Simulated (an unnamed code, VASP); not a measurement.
Ta3As5: VASP beside the unnamed code

```
Ta As
1.0
     3.69277    0.00000    0.00000
     0.00000    3.69277    0.00000
     0.00000    0.00000   12.94225
Ta As
3 5
Direct
  0.50000 0.50000 0.12500
  0.50000 0.50000 0.87500
  0.00000 0.00000 0.50000
  0.00000 0.00000 0.25000
  0.00000 0.00000 0.75000
  0.00000 0.00000 0.00000
  0.50000 0.50000 0.37500
  0.50000 0.50000 0.62500
```

Change from the starting cell: species swapped into the Ti3Pd5 type (P4/mmm, No. 123).

Alike in both runs: task relaxation of cell and atoms; functional PBE; k mesh 6 × 6 × 2; occupations gaussian, width 0.1 eV; no spin polarisation.

```csv
,VASP,unnamed code
version,VASP 6.6.1,unnamed code
potentials or method,"VASP PAW PBE potentials, release 64 (Ta_pv, As), cutoff 600 eV","scalar-relativistic, plane waves, PAW"
valence electrons in the cell,58,114
```

```csv
,VASP,unnamed code,unnamed code less VASP
"gap on the k mesh at the Fermi level, each at its own relaxed structure (eV)",none,none,-
relaxed volume (Å³/atom),16.94,16.91,-0.032
relaxed cell length with the largest relative difference (Å),11.776,11.761,-0.0149
```

A gap of «none» marks a metal or a gap that the smearing closes. VASP's potentials hold 58 valence electrons a cell and the unnamed code's 114, so a difference there can come from the potentials and not from the codes.

Spin-orbit coupling is off throughout. Noted on VASP's run: the volume moved by over 15 %.

Run times:

- unnamed code: 89 s of wall time on 1 thread of an Intel Xeon Platinum 8488C (Sapphire Rapids), started by `dft run input.yaml --threads 1 --pin off --max-ram 2560MiB --backend cpu --events-out ev --progress --plain --runs-dir out`.

Each run was timed once on a shared host, so it is rough. The unnamed code's time covers its whole relaxation, of 7 steps. The unnamed code was a development build.
